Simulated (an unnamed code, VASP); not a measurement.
# Two plane-wave programs on Sr

```
Sr
1.0
     4.43206    0.00000    0.00000
    -2.21603    3.83828    0.00000
     0.00000    0.00000    7.28332
Sr
2
Direct
  0.33333 0.66667 0.25000
  0.66667 0.33333 0.75000
```

Alike in both runs: task single point; functional PBE; k mesh 15 × 15 × 8; occupations gaussian, width 0.15 eV; no spin polarisation.

|  | VASP | unnamed code |
| --- | --- | --- |
| version | VASP 6.6.1 | unnamed code |
| potentials or method | VASP PAW PBE potentials, release 64 (Sr_sv) | scalar-relativistic, plane waves, PAW |
| plane-wave cutoff (eV) | 520 | 420 |
| valence electrons in the cell | 20 | 20 |

```csv
,VASP,unnamed code,unnamed code less VASP
gap on the k mesh at the Fermi level (eV),none,none,-
pressure (GPa),-1.1,-1.1,0.00
```

A gap of «none» marks a metal or a gap that the smearing closes.

Cost of the runs:

- unnamed code: 22 s of wall time on 1 thread of an Arm Neoverse V1, started by `dft run input.yaml --threads 1 --pin off --max-ram 2048MiB --backend cpu --events-out ev --progress --plain --runs-dir out`.

Each time is that of a single run on a shared host, so it is rough. A run may also have computed things that aren't shown. The unnamed code was a development build. These times show the scale of the cost.
